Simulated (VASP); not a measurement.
A run of VASP 6.6.1 is set up as follows.

Contents of INCAR:

```
ALGO = Fast
EDIFF = 1E-6
ENCUT = 520
GGA = PE
ISIF = 2
ISMEAR = 0
LASPH = T
LCHARG = F
LREAL = F
LWAVE = F
NBANDS = 50
NELM = 60
PREC = Accurate
SIGMA = 0.1
```

File KPOINTS:

```
k-points
0
Gamma
  4 4 6
```

The input POSCAR:

```
NbW2
1.0
    6.6331690728      0.0000000000      0.0000000000
    0.0000000000      6.6331690728      0.0000000000
    0.0000000000      0.0000000000      2.8730749655
Nb W
2 4
Direct
    0.0000000000      0.0000000000      0.0000000000
    0.5000000000      0.5000000000      0.5000000000
    0.2656681324      0.2656681324      0.0000000000
    0.2343318676      0.7656681324      0.5000000000
    0.7343318676      0.7343318676      0.0000000000
    0.7656681324      0.2343318676      0.5000000000
```

Potentials or basis: VASP PAW PBE potentials, release 64 (Nb_sv, W_sv).

Run with:

```sh
$ cat potpaw_PBE.64/Nb_sv/POTCAR potpaw_PBE.64/W_sv/POTCAR > POTCAR
$ mpirun -np 1 vasp_std > vasp.out
```

Task: Estimate the largest force.

Result: 0.021 eV/Å.

Task: Estimate the band gap on the k mesh.

Result: Zero (bands 41 and 42 overlap by 1.57 eV).

Task: Predict the pressure.

Result: 0.1 GPa.

Forces on the atoms (eV/Å):
```
Nb   0.000  0.000  0.000
Nb   0.000  0.000  0.000
W    0.015  0.015  0.000
W   -0.015  0.015  0.000
W   -0.015 -0.015  0.000
W    0.015 -0.015  0.000
```

Caveat: the k points lie up to 0.36 Å⁻¹ apart, too coarse for converged energies and pressures of a metal; spin-orbit coupling is left out, which moves the levels of the heavy elements.

Run time: the PBE single point behind this (6 atoms in its input) took 4.9 min of wall time on one MPI rank of AMD EPYC 9R45 (Zen 5). The host was shared with other jobs, which can slow a run.
